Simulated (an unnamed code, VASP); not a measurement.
One calculation of Ti36H, two programs

INCAR

```
PREC = Accurate
ENCUT = 520
EDIFF = 1E-6
ISMEAR = 1
SIGMA = 0.1
LREAL = Auto
LASPH = True
NELM = 60
ALGO = Normal
ISIF = 2
LWAVE = False
LCHARG = False
GGA = PE
NBANDS = 240
LUSENCCL = False
```

File KPOINTS:

```
Automatic mesh
0
Gamma
  2 2 2
```

POSCAR

```
Ti36H
1.0
    8.8180724700      0.0000000900      0.0000000000
   -4.4090363100      7.6366747300      0.0000000000
    0.0000000000      0.0000000000      9.2970418600
Ti H
36 1
Direct
    0.1084517800      0.2204399800      0.1238806100
    0.2201975500      0.1030660100      0.3754592900
    0.1084030800      0.2203820000      0.6275790100
    0.2211761000      0.1114496200      0.8756018300
    0.1115775400      0.5549817600      0.1246791100
    0.2210658800      0.4466197300      0.3754528800
    0.1115624900      0.5548951200      0.6266279000
    0.2214202000      0.4438621700      0.8755996700
    0.1114614700      0.8887713000      0.1246890800
    0.2236096700      0.7767281400      0.3757379700
    0.1114256100      0.8887617800      0.6266620300
    0.2211409100      0.7775231700      0.8758214000
    0.4455752200      0.2209825100      0.1241109100
    0.5589319000      0.1088211400      0.3758694800
    0.4455005400      0.2209552200      0.6272774700
    0.5540204900      0.1114383000      0.8757727200
    0.4459376600      0.5577452400      0.1239461200
    0.5654482600      0.4479007500      0.3754470600
    0.4458859200      0.5576731100      0.6274766900
    0.5541329100      0.4442569700      0.8756000200
    0.4451466600      0.8889855700      0.1253129300
    0.5589739500      0.7804275600      0.3758690300
    0.4449999200      0.8888887600      0.6262282000
    0.5544425900      0.7775489600      0.8757678500
    0.7774514900      0.2213624500      0.1252909300
    0.8872610100      0.1087486900      0.3758735300
    0.7774464800      0.2214049200      0.6262471800
    0.8875334000      0.1108302800      0.8757714900
    0.7779133400      0.5551627500      0.1246893200
    0.8911342400      0.4441666500      0.3757503400
    0.7778290800      0.5551004100      0.6266675100
    0.8879919300      0.4443587100      0.8758265700
    0.7776117300      0.8887554000      0.1252733700
    0.8909763200      0.7769742000      0.3757680700
    0.7776020400      0.8886668700      0.6262559500
    0.8879133400      0.7776198100      0.8758347400
    0.3363572500      0.3323365400      0.3761079500
```

Input for the unnamed code:

```yaml
crystal:
  lattice:
    - [8.81807247, 9.0e-08, 0.0]
    - [-4.40903631, 7.63667473, 0.0]
    - [0.0, 0.0, 9.29704186]
  atoms:
    - { symbol: Ti, position: [0.10845178, 0.22043998, 0.12388061] }
    - { symbol: Ti, position: [0.22019755, 0.10306601, 0.37545929] }
    - { symbol: Ti, position: [0.10840308, 0.220382, 0.62757901] }
    - { symbol: Ti, position: [0.2211761, 0.11144962, 0.87560183] }
    - { symbol: Ti, position: [0.11157754, 0.55498176, 0.12467911] }
    - { symbol: Ti, position: [0.22106588, 0.44661973, 0.37545288] }
    - { symbol: Ti, position: [0.11156249, 0.55489512, 0.6266279] }
    - { symbol: Ti, position: [0.2214202, 0.44386217, 0.87559967] }
    - { symbol: Ti, position: [0.11146147, 0.8887713, 0.12468908] }
    - { symbol: Ti, position: [0.22360967, 0.77672814, 0.37573797] }
    - { symbol: Ti, position: [0.11142561, 0.88876178, 0.62666203] }
    - { symbol: Ti, position: [0.22114091, 0.77752317, 0.8758214] }
    - { symbol: Ti, position: [0.44557522, 0.22098251, 0.12411091] }
    - { symbol: Ti, position: [0.5589319, 0.10882114, 0.37586948] }
    - { symbol: Ti, position: [0.44550054, 0.22095522, 0.62727747] }
    - { symbol: Ti, position: [0.55402049, 0.1114383, 0.87577272] }
    - { symbol: Ti, position: [0.44593766, 0.55774524, 0.12394612] }
    - { symbol: Ti, position: [0.56544826, 0.44790075, 0.37544706] }
    - { symbol: Ti, position: [0.44588592, 0.55767311, 0.62747669] }
    - { symbol: Ti, position: [0.55413291, 0.44425697, 0.87560002] }
    - { symbol: Ti, position: [0.44514666, 0.88898557, 0.12531293] }
    - { symbol: Ti, position: [0.55897395, 0.78042756, 0.37586903] }
    - { symbol: Ti, position: [0.44499992, 0.88888876, 0.6262282] }
    - { symbol: Ti, position: [0.55444259, 0.77754896, 0.87576785] }
    - { symbol: Ti, position: [0.77745149, 0.22136245, 0.12529093] }
    - { symbol: Ti, position: [0.88726101, 0.10874869, 0.37587353] }
    - { symbol: Ti, position: [0.77744648, 0.22140492, 0.62624718] }
    - { symbol: Ti, position: [0.8875334, 0.11083028, 0.87577149] }
    - { symbol: Ti, position: [0.77791334, 0.55516275, 0.12468932] }
    - { symbol: Ti, position: [0.89113424, 0.44416665, 0.37575034] }
    - { symbol: Ti, position: [0.77782908, 0.55510041, 0.62666751] }
    - { symbol: Ti, position: [0.88799193, 0.44435871, 0.87582657] }
    - { symbol: Ti, position: [0.77761173, 0.8887554, 0.12527337] }
    - { symbol: Ti, position: [0.89097632, 0.7769742, 0.37576807] }
    - { symbol: Ti, position: [0.77760204, 0.88866687, 0.62625595] }
    - { symbol: Ti, position: [0.88791334, 0.77761981, 0.87583474] }
    - { symbol: H, position: [0.33635725, 0.33233654, 0.37610795] }
basis:
  ecutwfc: 420
  xc_grid: 2
hamiltonian:
  xc: pbe
  pseudopotentials: { kind: paw, paw: { folder: soft_1 } }
kpoints:
  mp_grid: { grid: [2, 2, 2] }
scf:
  occupations: { method: methfessel_paxton, width: 0.1 }
  max_iter: 190
output:
  forces: true
  eigenvalues: true
checkpoint:
  write: "../q0.top.mesh.run"
  compress: false
  write_wavefunctions: false
  write_every: 100000
```

Alike in both runs: task single point; functional PBE; k mesh 2 × 2 × 2; occupations methfessel-paxton of order 1, width 0.1 eV; no spin polarisation.

|  | VASP | unnamed code |
| --- | --- | --- |
| version | VASP 6.6.1 | unnamed code |
| potentials or method | VASP PAW PBE potentials, release 64 (Ti_sv, H) | plane-wave PAW DFT |
| plane-wave cutoff (eV) | 520 | 420 |
| valence electrons in the cell | 433 | 433 |

|  | VASP | unnamed code | unnamed code less VASP |
| --- | --- | --- | --- |
| rms of the force components (eV/Å) | 0.049 | 0.049 | -0.0001 |

Atom by atom the forces differ by 0.006 eV/Å (rms over components).

The k mesh is coarse, so the values compare programs but aren't converged.

How long it took:

|  | unnamed code | VASP |
| --- | --- | --- |
| wall time | 3.3 s | not given |
| run on | 2 threads | 1 MPI rank |
| processor | AMD EPYC 7R13 (Zen 3) | AMD EPYC 7R13 (Zen 3) |
| GPUs | 1 NVIDIA H100 GPU | 1 NVIDIA H100 GPU |
| launch command | not recorded | `mpirun -np 1 vasp_std > vasp.out` |

Each time is that of a single run on a host shared with other jobs, which can slow it. A time includes anything else that the run computed. The unnamed code was a development build. These times show the scale of the cost.
